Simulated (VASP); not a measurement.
# Cu (Fm-3m) in VASP: single point with PBEsol

Aim: the single point of Cu with PBEsol.

Program: VASP 6.6.1. These are calculated values, not measurements. Logs are shortened: lines on timing, memory, paths and dates and some standing lists are left out, and cuts for length are marked.

### 1 The cell of the first run

It takes space group Fm-3m (No. 225, cubic). Conventional cell: a = 3.563 Å, b = 3.563 Å, c = 3.563 Å, α = 90.00°, β = 90.00°, γ = 90.00°. Cu (site symmetry m-3m) has 12 Cu at 2.52 Å within 3.3 Å.

### 2 Single point, PBEsol

INCAR reads:

```
SYSTEM = Cu
PREC = Accurate
ENCUT = 600
EDIFF = 1E-6
ISMEAR = 0
SIGMA = 0.1
LREAL = .FALSE.
LASPH = .TRUE.
NELM = 120
ALGO = Normal
ISIF = 2
LWAVE = .FALSE.
LCHARG = .FALSE.
GGA = PS
NBANDS = 12
GGA_COMPAT = .FALSE.
```

KPOINTS reads:

```
regular mesh
0
G
  20 20 20
  0 0 0
```

POSCAR reads:

```
Cu
1.0
    0.0000000000      1.7816070663      1.7816070663
    1.7816070663      0.0000000000      1.7816070663
    1.7816070663      1.7816070663      0.0000000000
Cu
1
Direct
    0.0000000000      0.0000000000      0.0000000000
```

Potentials or basis: VASP PAW PBE potentials, release 64 (Cu).

Command:

```sh
cat potpaw_PBE.64/Cu/POTCAR > POTCAR
mpirun -np 1 vasp_std > vasp.out
```

OUTCAR:

```text
SYSTEM = Cu
   PREC = Accurate
   ENCUT = 600
   EDIFF = 1E-6
   ISMEAR = 0
   LREAL = .FALSE.
   LASPH = .TRUE.
   NELM = 120
   ISIF = 2
   GGA = PS

 ion  position               nearest neighbor table
   1  0.000  0.000  0.000-

  LATTYP: Found a face centered cubic cell.
 ALAT       =     3.5632141326

  Lattice vectors:

 A1 = (   0.0000000000,   1.7816070663,   1.7816070663)
 A2 = (   1.7816070663,   0.0000000000,   1.7816070663)
 A3 = (   1.7816070663,   1.7816070663,   0.0000000000)

Analysis of symmetry for initial positions (statically):
=====================================================================
 Subroutine PRICEL returns:
 Original cell was already a primitive cell.

 Routine SETGRP: Setting up the symmetry group for a
 face centered cubic supercell.

 Subroutine GETGRP returns: Found 48 space group operations
 (whereof 48 operations were pure point group operations)
 out of a pool of 48 trial point group operations.

The static configuration has the point symmetry O_h .

Analysis of symmetry for dynamics (positions and initial velocities):
=====================================================================
 Subroutine PRICEL returns:
 Original cell was already a primitive cell.

 Routine SETGRP: Setting up the symmetry group for a
 face centered cubic supercell.

 Subroutine GETGRP returns: Found 48 space group operations
 (whereof 48 operations were pure point group operations)
 out of a pool of 48 trial point group operations.

The dynamic configuration has the point symmetry O_h .

 Subroutine INISYM returns: Found 48 space group operations
 (whereof 48 operations are pure point group operations),
 and found     1 'primitive' translations

----------------------------------------------------------------------------------------

                                     Primitive cell

  volume of cell :      11.3101

  direct lattice vectors                    reciprocal lattice vectors
     0.000000000  1.781607066  1.781607066    -0.280645497  0.280645497  0.280645497
     1.781607066  0.000000000  1.781607066     0.280645497 -0.280645497  0.280645497
     1.781607066  1.781607066  0.000000000     0.280645497  0.280645497 -0.280645497

  length of vectors
     2.519572876  2.519572876  2.519572876     0.486092259  0.486092259  0.486092259

  position of ions in fractional coordinates (direct lattice)
     0.000000000  0.000000000  0.000000000

  ion indices of the primitive-cell ions
   primitive index   ion index
                 1           1

----------------------------------------------------------------------------------------

 KPOINTS: regular mesh

Automatic generation of k-mesh.
 Grid dimensions read from file:
 generate k-points for:   20   20   20

 Generating k-lattice:

  Cartesian coordinates                     Fractional coordinates (reciprocal lattice)
    -0.014032275  0.014032275  0.014032275     0.050000000  0.000000000  0.000000000
     0.014032275 -0.014032275  0.014032275     0.000000000  0.050000000  0.000000000
     0.014032275  0.014032275 -0.014032275     0.000000000  0.000000000  0.050000000

  Length of vectors
     0.024304613  0.024304613  0.024304613

  Shift w.r.t. Gamma in fractional coordinates (k-lattice)
     0.000000000  0.000000000  0.000000000

 Subroutine IBZKPT returns following result:
 ===========================================

 Found    256 irreducible k-points:

 Following reciprocal coordinates:
            Coordinates               Weight
  0.000000  0.000000  0.000000      1.000000
  0.050000  0.000000  0.000000      8.000000
  0.100000  0.000000  0.000000      8.000000
  0.150000  0.000000  0.000000      8.000000
  0.200000  0.000000  0.000000      8.000000
  0.250000  0.000000  0.000000      8.000000
[... 16 lines left out ...]
 -0.400000  0.050000  0.000000     24.000000
 -0.350000  0.050000  0.000000     24.000000
 [... further k-points ...]
   k-points           NKPTS =    256   k-points in BZ     NKDIM =    256   number of bands    NBANDS=     12
   number of dos      NEDOS =    301   number of ions     NIONS =      1
   total plane-waves  NPLWV =   8000
   dimension x,y,z NGX =    20 NGY =   20 NGZ =   20
   dimension x,y,z NGXF=    40 NGYF=   40 NGZF=   40
   ions per type =               1
   NGX,Y,Z   is equivalent  to a cutoff of  13.20, 13.20, 13.20 a.u.
   NGXF,Y,Z  is equivalent  to a cutoff of  26.39, 26.39, 26.39 a.u.
 SYSTEM =  Cu
   PREC   = accura    normal or accurate (medium, high low for compatibility)
   ISTART =      0    job   : 0-new  1-cont  2-samecut
   ICHARG =      2    charge: 1-file 2-atom 10-const
   ISPIN  =      1    spin polarized calculation?
   LNONCOLLINEAR =      F non collinear calculations
   LSORBIT =      F    spin-orbit coupling
   LASPH  =      T    aspherical Exc in radial PAW
   ENCUT  =  600.0 eV  44.10 Ry    6.64 a.u.   5.03  5.03  5.03*2*pi/ulx,y,z
   NELM   =    120;   NELMIN=  2; NELMDL= -5     # of ELM steps
   EDIFF  = 0.1E-05   stopping-criterion for ELM
   LREAL  =      F    real-space projection
   EDIFFG = 0.1E-04   stopping-criterion for IOM
   NSW    =      0    number of steps for IOM
   IBRION =     -1    ionic relax: 0-MD 1-quasi-New 2-CG
   NFREE  =      0    steps in history (QN), initial steepest desc. (CG)
   ISIF   =      2    stress and relaxation
   ISYM   =      2    0-nonsym 1-usesym 2-fastsym
   POTIM  = 0.5000    time-step for ionic-motion
   TEBEG  =    0.0;   TEEND  =   0.0 temperature during run
   PSTRESS=    0.0 pullay stress
   NELECT =      11.0000    total number of electrons
   NUPDOWN=      -1.0000    fix difference up-down
   EMIN   =  10.00;   EMAX   =-10.00  energy-range for DOS
   EFERMI =   0.00;   METHOD = LEGACY
   ISMEAR =     0;   SIGMA  =   0.10  broadening in eV -4-tet -1-fermi 0-gaus
   EFERMI_NEDOS =   21; number of points for ismear=-14 and -15
   IALGO  =     38    algorithm
   IMIX   =      4    mixing-type and parameters
     AMIX     =   0.40;   BMIX     =  1.00
     AMIX_MAG =   1.60;   BMIX_MAG =  1.00
  volume/ion in A,a.u.               =      11.31        76.32
  Fermi-wavevector in a.u.,A,eV,Ry     =   1.621999  3.065133 35.795287  2.630879
  Thomas-Fermi vector in A             =   2.715683
   LORBIT       =      0    0 simple, 1 ext, 2 COOP (PROOUT), +10 PAW based schemes
   GGA     = PS    functional components
   LHFCALC =     F    Hartree Fock is set to
   AEXX    =    0.0000 exact exchange contribution
   IVDW    =     0    specifies the selected vdW correction
   LEPSILON=     F    determine dielectric tensor
   LRPA    =     F    only Hartree local field effects (RPA)
 non-spin polarized calculation
 Gauss-broadening in eV      SIGMA  =   0.10
  energy-cutoff  :      600.00
  volume of cell :       11.31
 maximum number of plane-waves:       388
   NGX =  9   NGY =  9   NGZ =  9

 number of electron      11.0000013 magnetization

 Free energy of the ion-electron system (eV)
  ---------------------------------------------------
  ext. energy  EPLUGINS =         0.00000000
  ---------------------------------------------------
  free energy    TOTEN  =        -4.31001355 eV

  energy without entropy =       -4.30872423  energy(sigma->0) =       -4.30936889

 E-fermi :   7.9125     XC(G=0): -13.1624

 val. band max:        7.8588465958   @ k =   0.4500   0.3000   0.0000
 cond. band min:       7.9172113203   @ k =   0.5000   0.2500   0.1000
 fundamental gap:      0.0583647245
 Fermi energy:         7.9124505772

 k-point     1 :       0.0000    0.0000    0.0000
  band No.  band energies     occupation
      1      -1.7773      2.00000
      2       4.7856      2.00000
      3       4.7856      2.00000
      4       4.7856      2.00000
      5       5.6755      2.00000
      6       5.6755      2.00000
      7      30.8755      0.00000
      8      33.8289      0.00000
      9      33.8289      0.00000
     10      33.8289      0.00000
     11      36.3479      0.00000
     12      36.3479      0.00000

 k-point     2 :       0.0500    0.0000    0.0000
  band No.  band energies     occupation
      1      -1.6832      2.00000
      2       4.7644      2.00000
      3       4.8043      2.00000
      4       4.8043      2.00000
      5       5.6679      2.00000
      6       5.6679      2.00000
      7      30.4200      0.00000
      8      32.5288      0.00000
      9      33.5188      0.00000
     10      33.5188      0.00000
     11      36.7872      0.00000
     12      36.7872      0.00000

 k-point     3 :       0.1000    0.0000    0.0000
  band No.  band energies     occupation
      1      -1.4036      2.00000
      2       4.7057      2.00000
      3       4.8544      2.00000
      4       4.8544      2.00000
      5       5.6507      2.00000
      6       5.6507      2.00000
      7      28.4736      0.00000
      8      31.7462      0.00000
      9      32.9192      0.00000
     10      32.9192      0.00000
     11      37.7367      0.00000
     12      37.7367      0.00000
[... 286 lines left out ...]
 k-point    23 :      -0.4000    0.0500    0.0000
  band No.  band energies     occupation
      1       2.4913      2.00000
      2       4.7608      2.00000
      3       4.8111      2.00000
      4       5.5104      2.00000
      5       6.1483      2.00000
      6       6.6078      2.00000
      7      13.5839      0.00000
      8      28.2447      0.00000
      9      30.1955      0.00000
     10      31.0289      0.00000
     11      33.9234      0.00000
     12      35.3453      0.00000

 k-point    24 :      -0.3500    0.0500    0.0000
  band No.  band energies     occupation
      1       2.1345      2.00000
      2       4.8151      2.00000
      3       4.8584      2.00000
      4       4.9634      2.00000
      5       6.0097      2.00000
      6       6.3048      2.00000
      7      15.4616      0.00000
      8      28.2016      0.00000
      9      30.5851      0.00000
     10      31.7805      0.00000
     11      33.9970      0.00000
     12      35.8113      0.00000

 [... further k-points ...]

------------------------ aborting loop because EDIFF is reached ----------------------------------------

  FORCE on cell =-STRESS in cart. coord.  units (eV):
  Direction    XX          YY          ZZ          XY          YZ          ZX
  --------------------------------------------------------------------------------------
  -------------------------------------------------------------------------------------
  Total        0.0606389      0.0606389      0.0606389      0.0000000     -0.0000000      0.0000000
  in kB        8.5900595      8.5900595      8.5900595      0.0000000     -0.0000000      0.0000000
  external PRESSURE =       8.5900595 kB  Pullay stress =       0.0000000 kB

 VOLUME and BASIS-vectors are now :
 -----------------------------------------------------------------------------
  energy-cutoff  :      600.00
  volume of cell :       11.31
      direct lattice vectors                 reciprocal lattice vectors
     0.000000000  1.781607066  1.781607066    -0.280645497  0.280645497  0.280645497
     1.781607066  0.000000000  1.781607066     0.280645497 -0.280645497  0.280645497
     1.781607066  1.781607066  0.000000000     0.280645497  0.280645497 -0.280645497

 POSITION                                       TOTAL-FORCE (eV/Angst)
 -----------------------------------------------------------------------------------
      0.00000      0.00000      0.00000         0.000000      0.000000      0.000000
 -----------------------------------------------------------------------------------
    total drift:                                0.000000     -0.000000     -0.000000

  FREE ENERGIE OF THE ION-ELECTRON SYSTEM (eV)
  ---------------------------------------------------
  free  energy   TOTEN  =        -4.3100135458 eV

  energy  without entropy=       -4.3087242289  energy(sigma->0) =       -4.30936889
```

It took 33 s on 1 thread of Intel Xeon (Emerald Rapids), shared host; peak memory 0.15 GiB.

What came out:

```
Free energy            : -4.3100 eV
Pressure               : 0.9 GPa
Band gap on the k mesh : zero (an odd number of electrons rules out a gap without spin polarisation)
```

Levels at points of the mesh, in eV from the Fermi level:
```csv
k point,band 4,band 5,band 6,band 7,band 8,band 9
"(0.00, 0.00, 0.00)",-3.13,-2.24,-2.24,22.96,25.92,25.92
"(0.50, 0.00, 0.00)",-1.63,-1.63,-1.13,4.00,21.44,22.73
"(0.50, 0.50, 0.00)",-1.48,-1.48,1.46,7.44,13.41,13.41
```

Caveat: the PAW data sets were made with another functional, which shifts forces and pressure a little.

The gap in the log of VASP goes by the Fermi energy; the results here count the filled bands.